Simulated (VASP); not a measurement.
# NiO in VASP: further runs

The runs below take NiO through electric field gradients, with LDA.

Program: VASP 6.6.1. These are calculated values, not measurements. Logs are shortened: lines on timing, memory, paths and dates and some standing lists are left out, and cuts for length are marked.

## (1) The cell of the first run

It takes space group R-3m (No. 166, trigonal). Conventional cell: a = 2.987 Å, b = 2.987 Å, c = 7.100 Å, α = 90.00°, β = 90.00°, γ = 120.00°. Ni (site symmetry -3m) has 6 O at 2.09 Å within 2.8 Å. O (site symmetry -3m) has 6 Ni at 2.09 Å within 2.8 Å.

## (2) Electric field gradients, LDA, collinear spin, ferromagnetic start (equal xy, yz and zx shear strains of -2 %)

Input file INCAR:

```
SYSTEM = NiO
PREC = Accurate
ENCUT = 520
EDIFF = 1E-8
ISMEAR = -1
SIGMA = 0.03
LREAL = .FALSE.
LASPH = .TRUE.
NELM = 200
ALGO = Normal
ISIF = 2
LWAVE = .FALSE.
LCHARG = .FALSE.
ISPIN = 2
MAGMOM = 1.5 0
LORBIT = 11
LMAXMIX = 4
GGA = CA
LEFG = .TRUE.
NBANDS = 19
GGA_COMPAT = .FALSE.
```

Input file KPOINTS:

```
Automatic mesh
0
G
  17 17 17
  0 0 0
```

Input file POSCAR:

```
NiO
1.0
   -0.0418262000      2.0703969000      2.0703969000
    2.0703969000     -0.0418262000      2.0703969000
    2.0703969000      2.0703969000     -0.0418262000
Ni O
1 1
Direct
    0.0000000000      0.0000000000      0.0000000000
    0.5000000000      0.5000000000      0.5000000000
```

Potentials or basis: VASP PAW LDA potentials, release 64 (Ni, O).

On the command line:

```console
cat potpaw_LDA.64/Ni/POTCAR potpaw_LDA.64/O/POTCAR > POTCAR
mpirun -np 1 vasp_std > vasp.out
```

OUTCAR:

```text
SYSTEM = NiO
   PREC = Accurate
   ENCUT = 520
   EDIFF = 1E-8
   ISMEAR = -1
   LREAL = .FALSE.
   LASPH = .TRUE.
   NELM = 200
   ISIF = 2
   ISPIN = 2
   LORBIT = 11
   GGA = CA

 ion  position               nearest neighbor table
   1  0.000  0.000  0.000-   2 2.09   2 2.09   2 2.09   2 2.09   2 2.09   2 2.09
   2  0.500  0.500  0.500-   1 2.09   1 2.09   1 2.09   1 2.09   1 2.09   1 2.09

  LATTYP: Found a trigonal (rhomboedric) cell.
 ALAT       =     2.9282821036
 COS(alpha) =     0.4797000918

  Lattice vectors:

 A1 = (  -0.0418262000,   2.0703969000,   2.0703969000)
 A2 = (   2.0703969000,  -0.0418262000,   2.0703969000)
 A3 = (   2.0703969000,   2.0703969000,  -0.0418262000)

Analysis of symmetry for initial positions (statically):
=====================================================================
 Subroutine PRICEL returns:
 Original cell was already a primitive cell.

 Routine SETGRP: Setting up the symmetry group for a
 trigonal (rhombohedral) supercell.

 Subroutine GETGRP returns: Found 12 space group operations
 (whereof 12 operations were pure point group operations)
 out of a pool of 12 trial point group operations.

The static configuration has the point symmetry D_3d.

Analysis of symmetry for dynamics (positions and initial velocities):
=====================================================================
 Subroutine PRICEL returns:
 Original cell was already a primitive cell.

 Routine SETGRP: Setting up the symmetry group for a
 trigonal (rhombohedral) supercell.

 Subroutine GETGRP returns: Found 12 space group operations
 (whereof 12 operations were pure point group operations)
 out of a pool of 12 trial point group operations.

The dynamic configuration has the point symmetry D_3d.

Analysis of structural, dynamic, and magnetic symmetry:
=====================================================================
 Subroutine PRICEL returns:
 Original cell was already a primitive cell.

 Routine SETGRP: Setting up the symmetry group for a
 trigonal (rhombohedral) supercell.

 Subroutine GETGRP returns: Found 12 space group operations
 (whereof 12 operations were pure point group operations)
 out of a pool of 12 trial point group operations.

The overall configuration has the point symmetry D_3d.

 Subroutine INISYM returns: Found 12 space group operations
 (whereof 12 operations are pure point group operations),
 and found     1 'primitive' translations

----------------------------------------------------------------------------------------

                                     Primitive cell

  volume of cell :      18.2875

  direct lattice vectors                    reciprocal lattice vectors
    -0.041826200  2.070396900  2.070396900    -0.234301935  0.239132903  0.239132903
     2.070396900 -0.041826200  2.070396900     0.239132903 -0.234301935  0.239132903
     2.070396900  2.070396900 -0.041826200     0.239132903  0.239132903 -0.234301935

  length of vectors
     2.928282104  2.928282104  2.928282104     0.411420086  0.411420086  0.411420086

  position of ions in fractional coordinates (direct lattice)
     0.000000000  0.000000000  0.000000000
     0.500000000  0.500000000  0.500000000

  ion indices of the primitive-cell ions
   primitive index   ion index
                 1           1
                 2           2

----------------------------------------------------------------------------------------

 KPOINTS: Automatic mesh

Automatic generation of k-mesh.
 Grid dimensions read from file:
 generate k-points for:   17   17   17

 Generating k-lattice:

  Cartesian coordinates                     Fractional coordinates (reciprocal lattice)
    -0.013782467  0.014066641  0.014066641     0.058823529 -0.000000000 -0.000000000
     0.014066641 -0.013782467  0.014066641    -0.000000000  0.058823529 -0.000000000
     0.014066641  0.014066641 -0.013782467    -0.000000000 -0.000000000  0.058823529

  Length of vectors
     0.024201182  0.024201182  0.024201182

  Shift w.r.t. Gamma in fractional coordinates (k-lattice)
     0.000000000  0.000000000  0.000000000

 Subroutine IBZKPT returns following result:
 ===========================================

 Found    489 irreducible k-points:

 Following reciprocal coordinates:
            Coordinates               Weight
  0.000000  0.000000  0.000000      1.000000
  0.058824 -0.000000 -0.000000      6.000000
  0.117647 -0.000000 -0.000000      6.000000
  0.176471  0.000000 -0.000000      6.000000
  0.235294 -0.000000 -0.000000      6.000000
  0.294118  0.000000 -0.000000      6.000000
[... 16 lines left out ...]
 -0.176471  0.058824  0.000000     12.000000
 -0.117647  0.058824 -0.000000     12.000000
 [... further k-points ...]
   k-points           NKPTS =    489   k-points in BZ     NKDIM =    489   number of bands    NBANDS=     19
   number of dos      NEDOS =    301   number of ions     NIONS =      2
   total plane-waves  NPLWV =  13824
   dimension x,y,z NGX =    24 NGY =   24 NGZ =   24
   dimension x,y,z NGXF=    48 NGYF=   48 NGZF=   48
   ions per type =               1   1
   NGX,Y,Z   is equivalent  to a cutoff of  13.63, 13.63, 13.63 a.u.
   NGXF,Y,Z  is equivalent  to a cutoff of  27.25, 27.25, 27.25 a.u.
 SYSTEM =  NiO
   PREC   = accura    normal or accurate (medium, high low for compatibility)
   ISTART =      0    job   : 0-new  1-cont  2-samecut
   ICHARG =      2    charge: 1-file 2-atom 10-const
   ISPIN  =      2    spin polarized calculation?
   LNONCOLLINEAR =      F non collinear calculations
   LSORBIT =      F    spin-orbit coupling
   LASPH  =      T    aspherical Exc in radial PAW
   ENCUT  =  520.0 eV  38.22 Ry    6.18 a.u.   5.44  5.44  5.44*2*pi/ulx,y,z
   NELM   =    200;   NELMIN=  2; NELMDL= -5     # of ELM steps
   EDIFF  = 0.1E-07   stopping-criterion for ELM
   LREAL  =      F    real-space projection
   EDIFFG = 0.1E-06   stopping-criterion for IOM
   NSW    =      0    number of steps for IOM
   IBRION =     -1    ionic relax: 0-MD 1-quasi-New 2-CG
   NFREE  =      0    steps in history (QN), initial steepest desc. (CG)
   ISIF   =      2    stress and relaxation
   ISYM   =      2    0-nonsym 1-usesym 2-fastsym
   POTIM  = 0.5000    time-step for ionic-motion
   TEBEG  =    0.0;   TEEND  =   0.0 temperature during run
   PSTRESS=    0.0 pullay stress
   NELECT =      16.0000    total number of electrons
   NUPDOWN=      -1.0000    fix difference up-down
   EMIN   =  10.00;   EMAX   =-10.00  energy-range for DOS
   EFERMI =   0.00;   METHOD = LEGACY
   ISMEAR =    -1;   SIGMA  =   0.03  broadening in eV -4-tet -1-fermi 0-gaus
   EFERMI_NEDOS =   21; number of points for ismear=-14 and -15
   IALGO  =     38    algorithm
   IMIX   =      4    mixing-type and parameters
     AMIX     =   0.40;   BMIX     =  1.00
     AMIX_MAG =   1.60;   BMIX_MAG =  1.00
  volume/ion in A,a.u.               =       9.14        61.71
  Fermi-wavevector in a.u.,A,eV,Ry     =   1.565778  2.958891 33.356862  2.451660
  Thomas-Fermi vector in A             =   2.668204
   LORBIT       =     11    0 simple, 1 ext, 2 COOP (PROOUT), +10 PAW based schemes
   GGA     = CA    functional components
   LHFCALC =     F    Hartree Fock is set to
   AEXX    =    0.0000 exact exchange contribution
   IVDW    =     0    specifies the selected vdW correction
   LEPSILON=     F    determine dielectric tensor
   LRPA    =     F    only Hartree local field effects (RPA)
 spin polarized calculation
  energy-cutoff  :      520.00
  volume of cell :       18.29
 maximum number of plane-waves:       525
 NGX is ok and might be reduce to    24

 number of electron      16.0000007 magnetization       0.0008347

 number of electron      16.0000007 magnetization      -0.0001487

 Free energy of the ion-electron system (eV)
  ---------------------------------------------------
  ext. energy  EPLUGINS =         0.00000000
  ---------------------------------------------------
  free energy    TOTEN  =       -13.26894000 eV

  energy without entropy =      -13.26276041  energy(sigma->0) =      -13.26585020

 E-fermi :   7.4078     XC(G=0): -13.1502

 val. band max:        7.4064724620   @ k =  -0.4118   0.2353  -0.0000
 cond. band min:       7.4116494824   @ k =  -0.2941   0.2353   0.1176
 fundamental gap:      0.0051770204
 Fermi energy:         7.4078348310

 spin component 1

 k-point     1 :       0.0000    0.0000    0.0000
  band No.  band energies     occupation
      1     -12.6623      1.00000
      2       4.3111      1.00000
      3       4.3111      1.00000
      4       4.5122      1.00000
      5       5.5969      1.00000
      6       5.5969      1.00000
[... 11 lines left out ...]
     18      33.5300      0.00000
     19      33.5300      0.00000
[... 485 lines left out ...]
 k-point    24 :      -0.1176    0.0588   -0.0000
  band No.  band energies     occupation
      1     -12.4229      1.00000
      2       2.8038      1.00000
      3       3.4964      1.00000
      4       3.7438      1.00000
      5       5.7791      1.00000
      6       5.8677      1.00000
[... 11 lines left out ...]
     18      35.3000      0.00000
     19      36.9004      0.00000

 [... further k-points ...]

 spin component 2

 k-point     1 :       0.0000    0.0000    0.0000
  band No.  band energies     occupation
      1     -12.6623      1.00000
      2       4.3111      1.00000
      3       4.3111      1.00000
      4       4.5122      1.00000
      5       5.5968      1.00000
      6       5.5968      1.00000
[... 11 lines left out ...]
     18      33.5299      0.00000
     19      33.5299      0.00000
[... 485 lines left out ...]
 k-point    24 :      -0.1176    0.0588   -0.0000
  band No.  band energies     occupation
      1     -12.4230      1.00000
      2       2.8038      1.00000
      3       3.4963      1.00000
      4       3.7437      1.00000
      5       5.7790      1.00000
      6       5.8676      1.00000
[... 11 lines left out ...]
     18      35.3000      0.00000
     19      36.9004      0.00000

 [... further k-points ...]

------------------------ aborting loop because EDIFF is reached ----------------------------------------

  FORCE on cell =-STRESS in cart. coord.  units (eV):
  Direction    XX          YY          ZZ          XY          YZ          ZX
  --------------------------------------------------------------------------------------
  -------------------------------------------------------------------------------------
  Total       -2.3990163     -2.3990163     -2.3990163      0.1075477      0.1075477      0.1075477
  in kB     -210.1791925   -210.1791925   -210.1791925      9.4223179      9.4223179      9.4223179
  external PRESSURE =    -210.1791925 kB  Pullay stress =       0.0000000 kB

 VOLUME and BASIS-vectors are now :
 -----------------------------------------------------------------------------
  energy-cutoff  :      520.00
  volume of cell :       18.29
      direct lattice vectors                 reciprocal lattice vectors
    -0.041826200  2.070396900  2.070396900    -0.234301935  0.239132903  0.239132903
     2.070396900 -0.041826200  2.070396900     0.239132903 -0.234301935  0.239132903
     2.070396900  2.070396900 -0.041826200     0.239132903  0.239132903 -0.234301935

 POSITION                                       TOTAL-FORCE (eV/Angst)
 -----------------------------------------------------------------------------------
      0.00000      0.00000      0.00000         0.000000      0.000000      0.000000
      2.04948      2.04948      2.04948        -0.000000     -0.000000     -0.000000
 -----------------------------------------------------------------------------------
    total drift:                                0.000000     -0.000000     -0.000000

  FREE ENERGIE OF THE ION-ELECTRON SYSTEM (eV)
  ---------------------------------------------------
  free  energy   TOTEN  =       -13.2689399969 eV

  energy  without entropy=      -13.2627604123  energy(sigma->0) =      -13.26585020

 Electric field gradients (V/A^2)
---------------------------------------------------------------------
 ion       V_xx      V_yy      V_zz      V_xy      V_xz      V_yz
---------------------------------------------------------------------
   1      -0.000     0.000    -0.000    -2.192    -2.192    -2.192
   2       0.000    -0.000    -0.000    -3.613    -3.613    -3.613
---------------------------------------------------------------------

 Electric field gradients after diagonalization (V/A^2)
 (convention: |V_zz| > |V_xx| > |V_yy|)
----------------------------------------------------------------------
 ion       V_xx      V_yy      V_zz     asymmetry (V_yy - V_xx)/ V_zz
----------------------------------------------------------------------
   1       2.192     2.192    -4.383       0.000
   2       3.613     3.613    -7.227       0.000
----------------------------------------------------------------------

           NMR quadrupolar parameters

 Cq : quadrupolar parameter    Cq=e*Q*V_zz/h
 eta: asymmetry parameters     (V_yy - V_xx)/ V_zz
 Q  : nuclear electric quadrupole moment in mb (millibarn)
----------------------------------------------------------------------
 ion       Cq(MHz)       eta       Q (mb)
----------------------------------------------------------------------
   1      -0.011       0.000       1.000
   2      -0.017       0.000       1.000
----------------------------------------------------------------------

 total charge

# of ion       s       p       d       tot
------------------------------------------
    1        0.329   0.390   8.355   9.075
    2        1.562   3.329   0.000   4.892
--------------------------------------------------
tot          1.891   3.720   8.355  13.966

 magnetization (x)

# of ion       s       p       d       tot
------------------------------------------
    1       -0.000  -0.000  -0.000  -0.000
    2       -0.000  -0.000   0.000  -0.000
--------------------------------------------------
tot         -0.000  -0.000  -0.000  -0.000
```

It took 11 min on 1 thread of Intel Xeon 8259CL, shared host; peak memory 0.36 GiB.

What came out:

| Item | Value |
| --- | --- |
| Free energy | -13.2689 eV |
| Pressure | -21.0 GPa |
| Band gap on the k mesh | zero (filled and empty bands overlap) |
| Net moment | 0.00 μB per cell |
| Largest electric field gradient by atom | Ni -4.4; O -7.2 V/Å² |
| Valence electrons inside the program's atomic spheres | Ni 9.07; O 4.89 |

Levels at points of the mesh, in eV from the Fermi level:
Spin up:
| k point | band 6 | band 7 | band 8 | band 9 | band 10 | band 11 |
| --- | --- | --- | --- | --- | --- | --- |
| (0.00, 0.00, 0.00) | -1.81 | -1.68 | -1.58 | -1.58 | 1.71 | 17.76 |
Spin down:
| k point | band 4 | band 5 | band 6 | band 7 | band 8 | band 9 | band 10 | band 11 | band 12 | band 13 |
| --- | --- | --- | --- | --- | --- | --- | --- | --- | --- | --- |
| (0.00, 0.00, 0.00) | -2.90 | -1.81 | -1.81 | -1.68 | -1.58 | -1.58 | 1.71 | 17.76 | 18.76 | 18.76 |

Electric field gradients, principal values (V/Å²):
```tsv
atom	least	middle	greatest (by size)
1 Ni	2.192	2.192	-4.383
2 O	3.613	3.613	-7.227
```

Caveat: the cell differs from its parent crystal (equal xy, yz and zx shear strains of -2 %); the cell stands under tension; the moments typed at the start vanished in this run; without QUAD_EFG the Cq values of the log hold for a quadrupole moment of 1 mb, not for the nuclei; semilocal functionals often make such compounds metallic where correlation or magnetic order opens a gap, which also shifts bond lengths.

[end of part 1 of 2]
